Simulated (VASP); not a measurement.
# GaP in VASP: notebook

The runs below take GaP through single point, with LDA.

Program: VASP 6.6.1. These are calculated values, not measurements. Logs are shortened: lines on timing, memory, paths and dates and some standing lists are left out, and cuts for length are marked.

## (1) The cell of the first run

The cell holds a slab with vacuum, 2 atoms: a = 3.733 Å, b = 3.733 Å, c = 28.000 Å, α = 90.00°, β = 90.00°, γ = 120.00°.

## (2) Single point, LDA

Contents of INCAR:

```
PREC = Accurate ; ENCUT = 400
EDIFF = 1E-6 ; ISMEAR = 0
SIGMA = 0.02 ; LREAL = False
LASPH = True ; NELM = 120
ALGO = Normal ; ISIF = 2
LWAVE = False ; LCHARG = False
LDIPOL = True ; IDIPOL = 3
DIPOL = 0.5 0.5 0.500 ; GGA = CA
NBANDS = 16 ; GGA_COMPAT = False
NELMDL = -8
```

Contents of KPOINTS:

```
Automatic mesh
0
Gamma
  9 9 1
```

Contents of POSCAR:

```
GaP
1.0
    3.7330000000      0.0000000000      0.0000000000
   -1.8665000000      3.2328728323      0.0000000000
    0.0000000000      0.0000000000     28.0000000000
Ga P
1 1
Direct
    0.3333333333      0.6666666667      0.5000000000
    0.6666666667      0.3333333333      0.5000000000
```

Potentials or basis: VASP PAW LDA potentials, release 64 (Ga_d, P).

The run is started by

```console
cat potpaw_LDA.64/Ga_d/POTCAR potpaw_LDA.64/P/POTCAR > POTCAR
mpirun -np 1 vasp_std > vasp.out
```

OUTCAR:

```text
PREC = Accurate
   ENCUT = 400
   EDIFF = 1E-6
   ISMEAR = 0
   LREAL = False
   LASPH = True
   NELM = 120
   ISIF = 2
   GGA = CA
   NELMDL = -8

 ion  position               nearest neighbor table
   1  0.333  0.667  0.500-   2 2.16   2 2.16   2 2.16
   2  0.667  0.333  0.500-   1 2.16   1 2.16   1 2.16

  LATTYP: Found a hexagonal cell.
 ALAT       =     3.7330000000
 C/A-ratio  =     7.5006697027

  Lattice vectors:

 A1 = (   3.7330000000,   0.0000000000,   0.0000000000)
 A2 = (  -1.8665000000,   3.2328728323,   0.0000000000)
 A3 = (   0.0000000000,   0.0000000000,  28.0000000000)

Analysis of symmetry for initial positions (statically):
=====================================================================
 Subroutine PRICEL returns:
 Original cell was already a primitive cell.

 Routine SETGRP: Setting up the symmetry group for a
 hexagonal supercell.

 Subroutine GETGRP returns: Found 12 space group operations
 (whereof 12 operations were pure point group operations)
 out of a pool of 24 trial point group operations.

The static configuration has the point symmetry D_3h.

Analysis of symmetry for dynamics (positions and initial velocities):
=====================================================================
 Subroutine PRICEL returns:
 Original cell was already a primitive cell.

 Routine SETGRP: Setting up the symmetry group for a
 hexagonal supercell.

 Subroutine GETGRP returns: Found 12 space group operations
 (whereof 12 operations were pure point group operations)
 out of a pool of 24 trial point group operations.

The dynamic configuration has the point symmetry D_3h.

 Subroutine INISYM returns: Found 12 space group operations
 (whereof 12 operations are pure point group operations),
 and found     1 'primitive' translations

----------------------------------------------------------------------------------------

                                     Primitive cell

  volume of cell :     337.9128

  direct lattice vectors                    reciprocal lattice vectors
     3.733000000  0.000000000  0.000000000     0.267881061  0.154661203  0.000000000
    -1.866500000  3.232872832  0.000000000     0.000000000  0.309322405  0.000000000
     0.000000000  0.000000000 28.000000000     0.000000000  0.000000000  0.035714286

  length of vectors
     3.733000000  3.733000000 28.000000000     0.309322405  0.309322405  0.035714286

  position of ions in fractional coordinates (direct lattice)
     0.333333333  0.666666667  0.500000000
     0.666666667  0.333333333  0.500000000

  ion indices of the primitive-cell ions
   primitive index   ion index
                 1           1
                 2           2

----------------------------------------------------------------------------------------

 KPOINTS: Automatic mesh

Automatic generation of k-mesh.
 Grid dimensions read from file:
 generate k-points for:    9    9    1

 Generating k-lattice:

  Cartesian coordinates                     Fractional coordinates (reciprocal lattice)
     0.029764562  0.017184578  0.000000000     0.111111111  0.000000000  0.000000000
     0.000000000  0.034369156  0.000000000     0.000000000  0.111111111  0.000000000
     0.000000000  0.000000000  0.035714286     0.000000000  0.000000000  1.000000000

  Length of vectors
     0.034369156  0.034369156  0.035714286

  Shift w.r.t. Gamma in fractional coordinates (k-lattice)
     0.000000000  0.000000000  0.000000000

 Subroutine IBZKPT returns following result:
 ===========================================

 Found     12 irreducible k-points:

 Following reciprocal coordinates:
            Coordinates               Weight
  0.000000  0.000000  0.000000      1.000000
  0.111111  0.000000  0.000000      6.000000
  0.222222 -0.000000  0.000000      6.000000
  0.333333 -0.000000  0.000000      6.000000
  0.444444 -0.000000  0.000000      6.000000
  0.111111  0.111111  0.000000      6.000000
  0.222222  0.111111  0.000000     12.000000
  0.333333  0.111111  0.000000     12.000000
  0.444444  0.111111  0.000000      6.000000
  0.222222  0.222222  0.000000      6.000000
  0.333333  0.222222  0.000000     12.000000
  0.333333  0.333333  0.000000      2.000000
   k-points           NKPTS =     12   k-points in BZ     NKDIM =     12   number of bands    NBANDS=     16
   number of dos      NEDOS =    301   number of ions     NIONS =      2
   total plane-waves  NPLWV = 110592
   dimension x,y,z NGX =    24 NGY =   24 NGZ =  192
   dimension x,y,z NGXF=    48 NGYF=   48 NGZF=  384
   ions per type =               1   1
   NGX,Y,Z   is equivalent  to a cutoff of  10.69, 10.69, 11.40 a.u.
   NGXF,Y,Z  is equivalent  to a cutoff of  21.38, 21.38, 22.80 a.u.
 SYSTEM =  unknown system
   PREC   = accura    normal or accurate (medium, high low for compatibility)
   ISTART =      0    job   : 0-new  1-cont  2-samecut
   ICHARG =      2    charge: 1-file 2-atom 10-const
   ISPIN  =      1    spin polarized calculation?
   LNONCOLLINEAR =      F non collinear calculations
   LSORBIT =      F    spin-orbit coupling
   LASPH  =      T    aspherical Exc in radial PAW
   ENCUT  =  400.0 eV  29.40 Ry    5.42 a.u.   6.09  6.09 45.66*2*pi/ulx,y,z
   NELM   =    120;   NELMIN=  2; NELMDL= -8     # of ELM steps
   EDIFF  = 0.1E-05   stopping-criterion for ELM
   LREAL  =      F    real-space projection
   EDIFFG = 0.1E-04   stopping-criterion for IOM
   NSW    =      0    number of steps for IOM
   IBRION =     -1    ionic relax: 0-MD 1-quasi-New 2-CG
   NFREE  =      0    steps in history (QN), initial steepest desc. (CG)
   ISIF   =      2    stress and relaxation
   ISYM   =      2    0-nonsym 1-usesym 2-fastsym
   POTIM  = 0.5000    time-step for ionic-motion
   TEBEG  =    0.0;   TEEND  =   0.0 temperature during run
   PSTRESS=    0.0 pullay stress
   NELECT =      18.0000    total number of electrons
   NUPDOWN=      -1.0000    fix difference up-down
   EMIN   =  10.00;   EMAX   =-10.00  energy-range for DOS
   EFERMI =   0.00;   METHOD = LEGACY
   ISMEAR =     0;   SIGMA  =   0.02  broadening in eV -4-tet -1-fermi 0-gaus
   EFERMI_NEDOS =   21; number of points for ismear=-14 and -15
   IALGO  =     38    algorithm
   IMIX   =      4    mixing-type and parameters
     AMIX     =   0.40;   BMIX     =  1.00
     AMIX_MAG =   1.60;   BMIX_MAG =  1.00
  volume/ion in A,a.u.               =     168.96      1140.17
  Fermi-wavevector in a.u.,A,eV,Ry     =   0.615976  1.164027  5.162418  0.379427
  Thomas-Fermi vector in A             =   1.673539
   LORBIT       =      0    0 simple, 1 ext, 2 COOP (PROOUT), +10 PAW based schemes
   GGA     = CA    functional components
   LHFCALC =     F    Hartree Fock is set to
   AEXX    =    0.0000 exact exchange contribution
   IVDW    =     0    specifies the selected vdW correction
   LEPSILON=     F    determine dielectric tensor
   LRPA    =     F    only Hartree local field effects (RPA)
 non-spin polarized calculation
 Gauss-broadening in eV      SIGMA  =   0.02
  energy-cutoff  :      400.00
  volume of cell :      337.91
 maximum number of plane-waves:      6228
   NGX = 13   NGY = 13   NGZ = 91

 number of electron      18.0000020 magnetization

 dipolmoment           0.000000      0.000000      0.000000 electrons x Angstroem

 Free energy of the ion-electron system (eV)
  ---------------------------------------------------
  ext. energy  EPLUGINS =         0.00000000
  ---------------------------------------------------
  free energy    TOTEN  =        -9.20899168 eV

  energy without entropy =       -9.20899168  energy(sigma->0) =       -9.20899168

 E-fermi :  -4.2238     XC(G=0):  -1.6443

 val. band max:       -4.3611236110   @ k =   0.3333   0.3333   0.0000
 cond. band min:      -2.0810696757   @ k =   0.3333   0.3333   0.0000
 fundamental gap:      2.2800539353
 Fermi energy:        -4.2238445104

 k-point     1 :       0.0000    0.0000    0.0000
  band No.  band energies     occupation
      1     -19.3666      2.00000
      2     -19.2230      2.00000
      3     -19.2230      2.00000
      4     -19.0577      2.00000
      5     -19.0577      2.00000
      6     -16.0719      2.00000
[... 8 lines left out ...]
     15       1.1776      0.00000
     16       1.5459      0.00000

 k-point     2 :       0.1111    0.0000    0.0000
  band No.  band energies     occupation
      1     -19.3573      2.00000
      2     -19.2196      2.00000
      3     -19.2130      2.00000
      4     -19.0616      2.00000
      5     -19.0585      2.00000
      6     -15.9371      2.00000
[... 8 lines left out ...]
     15       1.3556      0.00000
     16       1.6903      0.00000

 k-point     3 :       0.2222   -0.0000    0.0000
  band No.  band energies     occupation
      1     -19.3446      2.00000
      2     -19.2027      2.00000
      3     -19.1873      2.00000
      4     -19.0713      2.00000
      5     -19.0606      2.00000
      6     -15.5340      2.00000
[... 8 lines left out ...]
     15       2.0680      0.00000
     16       2.3569      0.00000

 k-point     4 :       0.3333   -0.0000    0.0000
  band No.  band energies     occupation
      1     -19.3450      2.00000
      2     -19.1734      2.00000
      3     -19.1577      2.00000
      4     -19.0822      2.00000
      5     -19.0629      2.00000
      6     -14.8941      2.00000
[... 8 lines left out ...]
     15       3.1787      0.00000
     16       3.3500      0.00000
[... 96 lines left out ...]
 k-point    10 :       0.2222    0.2222    0.0000
  band No.  band energies     occupation
      1     -19.3267      2.00000
      2     -19.1857      2.00000
      3     -19.1410      2.00000
      4     -19.0833      2.00000
      5     -19.0676      2.00000
      6     -14.5271      2.00000
[... 8 lines left out ...]
     15       3.2887      0.00000
     16       3.3059      0.00000

 k-point    11 :       0.3333    0.2222    0.0000
  band No.  band energies     occupation
      1     -19.3206      2.00000
      2     -19.1676      2.00000
      3     -19.1398      2.00000
      4     -19.0863      2.00000
      5     -19.0711      2.00000
      6     -13.9087      2.00000
[... 8 lines left out ...]
     15       4.3697      0.00000
     16       4.5400      0.00000

 k-point    12 :       0.3333    0.3333    0.0000
  band No.  band energies     occupation
      1     -19.3101      2.00000
      2     -19.1632      2.00000
      3     -19.1471      2.00000
      4     -19.0850      2.00000
      5     -19.0748      2.00000
      6     -13.6351      2.00000
[... 8 lines left out ...]
     15       4.7829      0.00000
     16       4.8203      0.00000

------------------------ aborting loop because EDIFF is reached ----------------------------------------

 vacuum level on the upper side and lower side of the slab       (xc-potential included)        -0.008        -0.008

  FORCE on cell =-STRESS in cart. coord.  units (eV):
  Direction    XX          YY          ZZ          XY          YZ          ZX
  --------------------------------------------------------------------------------------
  -------------------------------------------------------------------------------------
  Total        3.0447801      3.0447801     -0.0567170      0.0000000     -0.0000000      0.0000000
  in kB       14.4364986     14.4364986     -0.2689176      0.0000000     -0.0000000      0.0000000
  external PRESSURE =       9.5346932 kB  Pullay stress =       0.0000000 kB

 VOLUME and BASIS-vectors are now :
 -----------------------------------------------------------------------------
  energy-cutoff  :      400.00
  volume of cell :      337.91
      direct lattice vectors                 reciprocal lattice vectors
     3.733000000  0.000000000  0.000000000     0.267881061  0.154661203  0.000000000
    -1.866500000  3.232872832  0.000000000     0.000000000  0.309322405  0.000000000
     0.000000000  0.000000000 28.000000000     0.000000000  0.000000000  0.035714286

 POSITION                                       TOTAL-FORCE (eV/Angst)
 -----------------------------------------------------------------------------------
     -0.00000      2.15525     14.00000         0.000000      0.000000      0.000000
      1.86650      1.07762     14.00000        -0.000000     -0.000000      0.000000
 -----------------------------------------------------------------------------------
    total drift:                                0.000009     -0.000005     -0.000000

  FREE ENERGIE OF THE ION-ELECTRON SYSTEM (eV)
  ---------------------------------------------------
  free  energy   TOTEN  =        -9.2089916818 eV

  energy  without entropy=       -9.2089916818  energy(sigma->0) =       -9.20899168

 vacuum level on the upper side and lower side of the slab         1.144         1.144
```

Wall time 19 s (1 thread of Intel Xeon 8481C, shared host); peak memory 0.27 GiB.

Results:

```
Free energy            : -9.2090 eV
Band gap on the k mesh : 2.28 eV
```

## (3) Single point, LDA

This run uses another cell than the first one.

Contents of INCAR:

```
SYSTEM = GaP
PREC     = Accurate       ! precision mode
ENCUT    = 400            ! plane-wave cutoff, eV
EDIFF    = 1E-6           ! SCF threshold, eV
ISMEAR   = 0              ! smearing method
SIGMA    = 0.02           ! smearing width, eV
LREAL    = .False.        ! projectors in reciprocal space
LASPH    = .True.         ! aspherical terms in the spheres
NELM     = 120            ! most SCF steps
ALGO     = Normal         ! electronic algorithm
ISIF     = 2              ! what is computed and relaxed
LWAVE    = .False.        ! write WAVECAR
LCHARG   = .False.        ! write CHGCAR
LDIPOL   = .True.       
IDIPOL   = 3            
DIPOL    = 0.5 0.5 0.500
GGA      = CA             ! functional
NBANDS   = 16             ! bands
GGA_COMPAT= .False.      
NELMDL   = -8
```

Contents of KPOINTS:

```
Automatic mesh
0
Gamma
  9 9 1
  0 0 0
```

Contents of POSCAR:

```
GaP
1.0
    3.9790000000      0.0000000000      0.0000000000
   -1.9895000000      3.4459150817      0.0000000000
    0.0000000000      0.0000000000     28.0000000000
Ga P
1 1
Direct
    0.3333333333      0.6666666667      0.5000000000
    0.6666666667      0.3333333333      0.5000000000
```

Potentials or basis: VASP PAW LDA potentials, release 64 (Ga_d, P).

The run is started by

```console
cat potpaw_LDA.64/Ga_d/POTCAR potpaw_LDA.64/P/POTCAR > POTCAR
mpirun -np 1 vasp_std > vasp.out
```

Run time: 52 s. Hardware: 1 thread of Intel Xeon 8481C, shared host; peak memory 0.31 GiB.

The run converged. Its results:

```
Free energy            : -9.2035 eV
Band gap on the k mesh : 0.63 eV (least direct gap 1.55 eV)
```

Levels at points of the mesh, in eV from the valence-band top:
| k point | band 6 | band 7 | band 8 | band 9 | band 10 | band 11 | band 12 | band 13 |
| --- | --- | --- | --- | --- | --- | --- | --- | --- |
| (0.00, 0.00, 0.00) | -11.07 | -2.08 | -0.91 | -0.91 | 0.63 | 4.31 | 4.35 | 4.35 |

Caveat: semilocal functionals underestimate gaps, and a narrow one can read as zero.
